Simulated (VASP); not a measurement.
# Ti2SiC2O2 (an interface model) in VASP: single point with PBE

Aim: the single point of Ti2SiC2O2 (an interface model) with PBE.

Everything below comes from runs of VASP 6.6.1. Logs are shortened: lines on timing, memory, paths and dates and some standing lists are left out, and cuts for length are marked.

**1. The cell of the first run**

The cell holds layers of an interface, 7 atoms: a = 3.045 Å, b = 3.045 Å, c = 22.600 Å, α = 90.00°, β = 90.00°, γ = 120.00°.

**2. Single point, PBE**

INCAR

```
SYSTEM = Ti2SiC2O2
PREC = Accurate
ENCUT = 520
EDIFF = 1E-6
ISMEAR = 0
SIGMA = 0.04
LREAL = .FALSE.
LASPH = .TRUE.
NELM = 120
ALGO = Normal
ISIF = 2
LWAVE = .FALSE.
LCHARG = .TRUE.
LDIPOL = .TRUE.
IDIPOL = 3
DIPOL = 0.5 0.5 0.503
GGA = PE
LELF = .TRUE.
LVHAR = .TRUE.
LVACPOTAV = .TRUE.
NBANDS = 33
GGA_COMPAT = .FALSE.
NELMDL = -8
```

KPOINTS

```
Automatic mesh
0
G
  12 12 1
  0 0 0
```

POSCAR

```
Ti2SiC2O2
1.0
    3.0451848629      0.0000000000      0.0000000000
   -1.5225924315      2.6372074505      0.0000000000
    0.0000000000      0.0000000000     22.6000000000
Si C O Ti
1 2 2 2
Direct
    0.3333333333      0.6666666667      0.3338243208
    0.6666666667      0.3333333333      0.3335504046
    0.6666666667      0.3333333333      0.5700536461
    0.0000000000      0.0000000000      0.4733488433
    0.3333333333      0.6666666667      0.6666637810
    0.3333333333      0.6666666667      0.5126236531
    0.0000000000      0.0000000000      0.6276344661
```

Potentials or basis: VASP PAW PBE potentials, release 64 (Si, C, O, Ti_sv).

Launch:

```bash
$ cat potpaw_PBE.64/Si/POTCAR potpaw_PBE.64/C/POTCAR potpaw_PBE.64/O/POTCAR potpaw_PBE.64/Ti_sv/POTCAR > POTCAR
$ mpirun -np 1 vasp_std > vasp.out
```

OUTCAR:

```text
SYSTEM = Ti2SiC2O2
   PREC = Accurate
   ENCUT = 520
   EDIFF = 1E-6
   ISMEAR = 0
   LREAL = .FALSE.
   LASPH = .TRUE.
   NELM = 120
   ISIF = 2
   GGA = PE
   NELMDL = -8

 ion  position               nearest neighbor table
   1  0.333  0.667  0.334-   2 1.76   2 1.76   2 1.76
   2  0.667  0.333  0.334-   1 1.76   1 1.76   1 1.76
   3  0.667  0.333  0.570-   6 2.19   6 2.19   6 2.19   7 2.19   7 2.19   7 2.19
   4  0.000  0.000  0.473-   6 1.97   6 1.97   6 1.97
   5  0.333  0.667  0.667-   7 1.97   7 1.97   7 1.97
   6  0.333  0.667  0.513-   4 1.97   4 1.97   4 1.97   3 2.19   3 2.19   3 2.19
   7  0.000  0.000  0.628-   5 1.97   5 1.97   5 1.97   3 2.19   3 2.19   3 2.19

  LATTYP: Found a hexagonal cell.
 ALAT       =     3.0451848629
 C/A-ratio  =     7.4215527193

  Lattice vectors:

 A1 = (   3.0451848629,   0.0000000000,   0.0000000000)
 A2 = (  -1.5225924315,   2.6372074505,   0.0000000000)
 A3 = (   0.0000000000,   0.0000000000,  22.6000000000)

Analysis of symmetry for initial positions (statically):
=====================================================================
 Subroutine PRICEL returns:
 Original cell was already a primitive cell.

 Routine SETGRP: Setting up the symmetry group for a
 hexagonal supercell.

 Subroutine GETGRP returns: Found  6 space group operations
 (whereof  6 operations were pure point group operations)
 out of a pool of 24 trial point group operations.

The static configuration has the point symmetry C_3v.

Analysis of symmetry for dynamics (positions and initial velocities):
=====================================================================
 Subroutine PRICEL returns:
 Original cell was already a primitive cell.

 Routine SETGRP: Setting up the symmetry group for a
 hexagonal supercell.

 Subroutine GETGRP returns: Found  6 space group operations
 (whereof  6 operations were pure point group operations)
 out of a pool of 24 trial point group operations.

The dynamic configuration has the point symmetry C_3v.

 Subroutine INISYM returns: Found  6 space group operations
 (whereof  6 operations are pure point group operations),
 and found     1 'primitive' translations

----------------------------------------------------------------------------------------

                                     Primitive cell

  volume of cell :     181.4957

  direct lattice vectors                    reciprocal lattice vectors
     3.045184863  0.000000000  0.000000000     0.328387288  0.189594489  0.000000000
    -1.522592431  2.637207451  0.000000000     0.000000000  0.379188979  0.000000000
     0.000000000  0.000000000 22.600000000     0.000000000  0.000000000  0.044247788

  length of vectors
     3.045184863  3.045184863 22.600000000     0.379188979  0.379188979  0.044247788

  position of ions in fractional coordinates (direct lattice)
     0.333333333  0.666666667  0.333824321
     0.666666667  0.333333333  0.333550405
     0.666666667  0.333333333  0.570053646
     0.000000000  0.000000000  0.473348843
     0.333333333  0.666666667  0.666663781
     0.333333333  0.666666667  0.512623653
     0.000000000  0.000000000  0.627634466

  ion indices of the primitive-cell ions
   primitive index   ion index
                 1           1
                 2           2
                 3           3
                 4           4
                 5           5
                 6           6
                 7           7

----------------------------------------------------------------------------------------

 KPOINTS: Automatic mesh

Automatic generation of k-mesh.
 Grid dimensions read from file:
 generate k-points for:   12   12    1

 Generating k-lattice:

  Cartesian coordinates                     Fractional coordinates (reciprocal lattice)
     0.027365607  0.015799541  0.000000000     0.083333333  0.000000000  0.000000000
     0.000000000  0.031599082  0.000000000     0.000000000  0.083333333  0.000000000
     0.000000000  0.000000000  0.044247788     0.000000000  0.000000000  1.000000000

  Length of vectors
     0.031599082  0.031599082  0.044247788

  Shift w.r.t. Gamma in fractional coordinates (k-lattice)
     0.000000000  0.000000000  0.000000000

 Subroutine IBZKPT returns following result:
 ===========================================

 Found     19 irreducible k-points:

 Following reciprocal coordinates:
            Coordinates               Weight
  0.000000  0.000000  0.000000      1.000000
  0.083333 -0.000000  0.000000      6.000000
  0.166667  0.000000  0.000000      6.000000
  0.250000 -0.000000  0.000000      6.000000
  0.333333 -0.000000  0.000000      6.000000
  0.416667 -0.000000  0.000000      6.000000
[... 11 lines left out ...]
  0.333333  0.250000  0.000000     12.000000
  0.333333  0.333333  0.000000      2.000000
   k-points           NKPTS =     19   k-points in BZ     NKDIM =     19   number of bands    NBANDS=     33
   number of dos      NEDOS =    301   number of ions     NIONS =      7
   total plane-waves  NPLWV =  96768
   dimension x,y,z NGX =    24 NGY =   24 NGZ =  168
   dimension x,y,z NGXF=    48 NGYF=   48 NGZF=  336
   ions per type =               1   2   2   2
   NGX,Y,Z   is equivalent  to a cutoff of  13.10, 13.10, 12.36 a.u.
   NGXF,Y,Z  is equivalent  to a cutoff of  26.20, 26.20, 24.72 a.u.
 SYSTEM =  Ti2SiC2O2
   PREC   = accura    normal or accurate (medium, high low for compatibility)
   ISTART =      0    job   : 0-new  1-cont  2-samecut
   ICHARG =      2    charge: 1-file 2-atom 10-const
   ISPIN  =      1    spin polarized calculation?
   LNONCOLLINEAR =      F non collinear calculations
   LSORBIT =      F    spin-orbit coupling
   LASPH  =      T    aspherical Exc in radial PAW
   ENCUT  =  520.0 eV  38.22 Ry    6.18 a.u.   5.66  5.66 42.02*2*pi/ulx,y,z
   NELM   =    120;   NELMIN=  2; NELMDL= -8     # of ELM steps
   EDIFF  = 0.1E-05   stopping-criterion for ELM
   LREAL  =      F    real-space projection
   EDIFFG = 0.1E-04   stopping-criterion for IOM
   NSW    =      0    number of steps for IOM
   IBRION =     -1    ionic relax: 0-MD 1-quasi-New 2-CG
   NFREE  =      0    steps in history (QN), initial steepest desc. (CG)
   ISIF   =      2    stress and relaxation
   ISYM   =      2    0-nonsym 1-usesym 2-fastsym
   POTIM  = 0.5000    time-step for ionic-motion
   TEBEG  =    0.0;   TEEND  =   0.0 temperature during run
   PSTRESS=    0.0 pullay stress
   NELECT =      48.0000    total number of electrons
   NUPDOWN=      -1.0000    fix difference up-down
   EMIN   =  10.00;   EMAX   =-10.00  energy-range for DOS
   EFERMI =   0.00;   METHOD = LEGACY
   ISMEAR =     0;   SIGMA  =   0.04  broadening in eV -4-tet -1-fermi 0-gaus
   EFERMI_NEDOS =   21; number of points for ismear=-14 and -15
   IALGO  =     38    algorithm
   IMIX   =      4    mixing-type and parameters
     AMIX     =   0.40;   BMIX     =  1.00
     AMIX_MAG =   1.60;   BMIX_MAG =  1.00
  volume/ion in A,a.u.               =      25.93       174.97
  Fermi-wavevector in a.u.,A,eV,Ry     =   1.050832  1.985784 15.024192  1.104247
  Thomas-Fermi vector in A             =   2.185850
   LORBIT       =      0    0 simple, 1 ext, 2 COOP (PROOUT), +10 PAW based schemes
   GGA     = PE    functional components
   LHFCALC =     F    Hartree Fock is set to
   AEXX    =    0.0000 exact exchange contribution
   IVDW    =     0    specifies the selected vdW correction
   LEPSILON=     F    determine dielectric tensor
   LRPA    =     F    only Hartree local field effects (RPA)
 non-spin polarized calculation
 Gauss-broadening in eV      SIGMA  =   0.04
  energy-cutoff  :      520.00
  volume of cell :      181.50
 maximum number of plane-waves:      4925
 NGX is ok and might be reduce to    24
   NGX = 11   NGY = 11   NGZ = 85

 dipolmoment           0.000000      0.000000     -0.016776 electrons x Angstroem

 number of electron      47.9999996 magnetization

 dipolmoment           0.000000      0.000000      0.013362 electrons x Angstroem

 Free energy of the ion-electron system (eV)
  ---------------------------------------------------
  ext. energy  EPLUGINS =         0.00000000
  ---------------------------------------------------
  free energy    TOTEN  =       -59.02468713 eV

  energy without entropy =      -59.02414011  energy(sigma->0) =      -59.02441362

 E-fermi :   0.1283     XC(G=0):  -5.4088

 val. band max:        0.1056863910   @ k =   0.3333   0.3333   0.0000
 cond. band min:       0.1636118121   @ k =   0.5000  -0.0000   0.0000
 fundamental gap:      0.0579254211
 Fermi energy:         0.1282731318

 k-point     1 :       0.0000    0.0000    0.0000
  band No.  band energies     occupation
      1     -57.9841      2.00000
      2     -57.9575      2.00000
      3     -34.3326      2.00000
      4     -34.1415      2.00000
      5     -34.0326      2.00000
      6     -34.0326      2.00000
[... 25 lines left out ...]
     32       3.2524      0.00000
     33       3.6269      0.00000

 k-point     2 :       0.0833   -0.0000    0.0000
  band No.  band energies     occupation
      1     -57.9800      2.00000
      2     -57.9542      2.00000
      3     -34.3234      2.00000
      4     -34.1472      2.00000
      5     -34.0569      2.00000
      6     -34.0462      2.00000
[... 25 lines left out ...]
     32       3.2742      0.00000
     33       3.8355      0.00000
[... 574 lines left out ...]
     32       3.4191      0.00000
     33       4.1931      0.00000

 k-point    19 :       0.3333    0.3333    0.0000
  band No.  band energies     occupation
      1     -57.9111      2.00000
      2     -57.9057      2.00000
      3     -34.3972      2.00000
      4     -34.3909      2.00000
      5     -34.3240      2.00000
      6     -34.2626      2.00000
[... 25 lines left out ...]
     32       3.8090      0.00000
     33       3.8145      0.00000

------------------------ aborting loop because EDIFF is reached ----------------------------------------

  FORCE on cell =-STRESS in cart. coord.  units (eV):
  Direction    XX          YY          ZZ          XY          YZ          ZX
  --------------------------------------------------------------------------------------
  -------------------------------------------------------------------------------------
  Total        1.8532107      1.8532107      1.3361207     -0.0000000      0.0000000      0.0000000
  in kB       16.3594611     16.3594611     11.7947810     -0.0000000      0.0000000      0.0000000
  external PRESSURE =      14.8379011 kB  Pullay stress =       0.0000000 kB

 VOLUME and BASIS-vectors are now :
 -----------------------------------------------------------------------------
  energy-cutoff  :      520.00
  volume of cell :      181.50
      direct lattice vectors                 reciprocal lattice vectors
     3.045184863  0.000000000  0.000000000     0.328387288  0.189594489  0.000000000
    -1.522592431  2.637207451  0.000000000     0.000000000  0.379188979  0.000000000
     0.000000000  0.000000000 22.600000000     0.000000000  0.000000000  0.044247788

 POSITION                                       TOTAL-FORCE (eV/Angst)
 -----------------------------------------------------------------------------------
     -0.00000      1.75814      7.54443        -0.000000     -0.000000     -0.064062
      1.52259      0.87907      7.53824        -0.000000      0.000000     -0.054727
      1.52259      0.87907     12.88321         0.000000     -0.000000     -0.000797
      0.00000      0.00000     10.69768        -0.000000      0.000000     -0.283171
     -0.00000      1.75814     15.06660         0.000000      0.000000      0.326076
     -0.00000      1.75814     11.58529        -0.000000      0.000000      0.255748
      0.00000      0.00000     14.18454        -0.000000     -0.000000     -0.179067
 -----------------------------------------------------------------------------------
    total drift:                                0.000001     -0.000000      0.000080

  FREE ENERGIE OF THE ION-ELECTRON SYSTEM (eV)
  ---------------------------------------------------
  free  energy   TOTEN  =       -59.0246871281 eV

  energy  without entropy=      -59.0241401089  energy(sigma->0) =      -59.02441362

 vacuum level on the upper side and lower side of the slab         5.454         5.153
```

Wall time 5.5 min (1 thread of Intel Xeon (Emerald Rapids), shared host); peak memory 0.36 GiB.

Results:

| Quantity | Value |
| --- | --- |
| Free energy | -59.0247 eV |
| Largest force | 0.326 eV/Å |
| Band gap on the k mesh | 0.06 eV (least direct gap 0.61 eV) |

Forces in eV/Å, atoms in the order of the input:
```
Si   0.000  0.000 -0.064
C    0.000  0.000 -0.055
C    0.000  0.000 -0.001
O    0.000  0.000 -0.283
O    0.000  0.000  0.326
Ti   0.000  0.000  0.256
Ti   0.000  0.000 -0.179
```
